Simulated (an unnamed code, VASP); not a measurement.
## Two plane-wave programs on AlCo

The input INCAR:

```
PREC     = Accurate       # precision mode
ENCUT    = 520            # plane-wave cutoff, eV
EDIFF    = 1E-6           # SCF threshold, eV
ISMEAR   = 0              # smearing method
SIGMA    = 0.15           # smearing width, eV
LREAL    = F              # projectors in reciprocal space
LASPH    = T              # aspherical terms in the spheres
NELM     = 80             # most SCF steps
ALGO     = Fast           # electronic algorithm
ISIF     = 2              # what is computed and relaxed
LWAVE    = F              # write WAVECAR
LCHARG   = T              # write CHGCAR
GGA      = PS             # functional
LELF     = T              # ELF
LVHAR    = T            
NBANDS   = 20             # bands
```

File KPOINTS:

```
Automatic mesh
0
Gamma
  22 16 16
```

The input POSCAR:

```
AlCo
1.0
   -2.8225855360      0.0000000000      0.0000000000
    0.0000000000      2.8225855360      2.8225855360
    0.0000000000      2.8225855360     -2.8225855360
Al Co
2 2
Direct
    0.0000000000     -0.0386735036      0.0386735036
    0.0000000000      0.5386735036      0.4613264964
    0.5000000000      0.4535000806     -0.0464999194
    0.5000000000      0.0464999194      0.5464999194
```

Input for the unnamed code:

```yaml
crystal:
  lattice:
    - [-2.822585536, 0.0, 0.0]
    - [0.0, 2.822585536, 2.822585536]
    - [0.0, 2.822585536, -2.822585536]
  atoms:
    - { symbol: Al, position: [0.0, -0.0386735036, 0.0386735036] }
    - { symbol: Al, position: [0.0, 0.5386735036, 0.4613264964] }
    - { symbol: Co, position: [0.5, 0.4535000806, -0.0464999194] }
    - { symbol: Co, position: [0.5, 0.0464999194, 0.5464999194] }
basis:
  ecutwfc: 420
kpoints:
  mp_grid: { grid: [22, 16, 16] }
hamiltonian:
  xc: pbesol
scf:
  occupations: { method: gaussian, width: 0.15 }
output:
  forces: true
  stress: true
  eigenvalues: true
  write_density: true
  write_potential: true
  elf: true
  volumetric_format: npy
```

Change from the starting cell: mode 4 (192.1 1/cm) frozen in, largest displacement +0.263 Å.

Alike in both runs: task single point; functional PBEsol; k mesh 22 × 16 × 16; occupations gaussian, width 0.15 eV; no spin polarisation.

|  | VASP | unnamed code |
| --- | --- | --- |
| version | VASP 6.6.1 | unnamed code |
| potentials or method | VASP PAW PBE potentials, release 64 (Al, Co) | scalar-relativistic, plane waves, PAW |
| plane-wave cutoff (eV) | 520 | 420 |
| valence electrons in the cell | 24 | 40 |

```tsv
	VASP	unnamed code	unnamed code less VASP
gap on the k mesh at the Fermi level (eV)	none	none	-
pressure (GPa)	6.6	6.5	-0.04
traceless stress, the component that is largest in VASP (GPa)	-11.01	-11.13	-0.118
rms of the force components (eV/Å)	1.091	1.097	+0.0062
```

VASP's potentials were made for PBE, not for PBEsol. Atom by atom the forces differ by 0.013 eV/Å (rms over components). A gap of «none» marks a metal or a gap that the smearing closes. VASP's potentials hold 24 valence electrons a cell and the unnamed code's 40, so a difference there can come from the potentials and not from the codes.

How long it took:

|  | unnamed code | VASP |
| --- | --- | --- |
| wall time | 38 s | not given |
| run on | 2 threads | 1 core |
| processor | Intel Xeon Platinum 8259CL (Skylake/Cascade Lake) | virtual AMD Turin |
| launch command | `dft run input.yaml --threads 2 --pin off --max-ram 5120MiB --backend cpu --events-out ev --progress --plain --runs-dir out` | `mpirun -np 1 vasp_std > vasp.out` |

Each run was timed once on a host shared with other jobs, which can slow it. A time includes anything else that the run computed. The unnamed code was a development build. These times show the scale of the cost.
